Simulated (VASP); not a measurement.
A run of VASP 6.6.1:

INCAR

```
SYSTEM = Co
PREC = Accurate ; ENCUT = 690
EDIFF = 1E-6 ; ISMEAR = 0
SIGMA = 0.1 ; LREAL = .False.
LASPH = .True. ; NELM = 200
ALGO = Normal ; ISIF = 2
LWAVE = .False. ; LCHARG = .False.
ISPIN = 2 ; MAGMOM = 1.93 1.93
LORBIT = 11 ; LMAXMIX = 4
GGA = PE ; NBANDS = 28
GGA_COMPAT = .False.
```

KPOINTS

```
regular mesh
0
Gamma
  8 8 8
  0 0 0
```

The input POSCAR:

```
Co
1.0
   -2.2516222384      2.2516222384      1.1942883479
    2.2516222384     -2.2516222384      1.1942883479
    2.2516222384      2.2516222384     -1.1942883479
Co
2
Direct
    0.0000000000      0.0000000000      0.0000000000
    0.7500000000      0.2500000000      0.5000000000
```

Potentials or basis: VASP PAW PBE potentials, release 64 (Co_sv).

The run is started by

```bash
$ cat potpaw_PBE.64/Co_sv/POTCAR > POTCAR
$ mpirun -np 1 vasp_std > vasp.out
```

Hardware: 1 thread of Intel(R) Xeon(R) Platinum 8259CL CPU @ 2.50GHz (Skylake/Cascade Lake), with other jobs on the host.

Q: Estimate the wall time of this run.

A: Run time: 2.5 min on 1 thread of Intel(R) Xeon(R) Platinum 8259CL CPU @ 2.50GHz (Skylake/Cascade Lake), on a shared host, peak memory 0.23 GiB. Counts: scf iterations 13, k points 59.
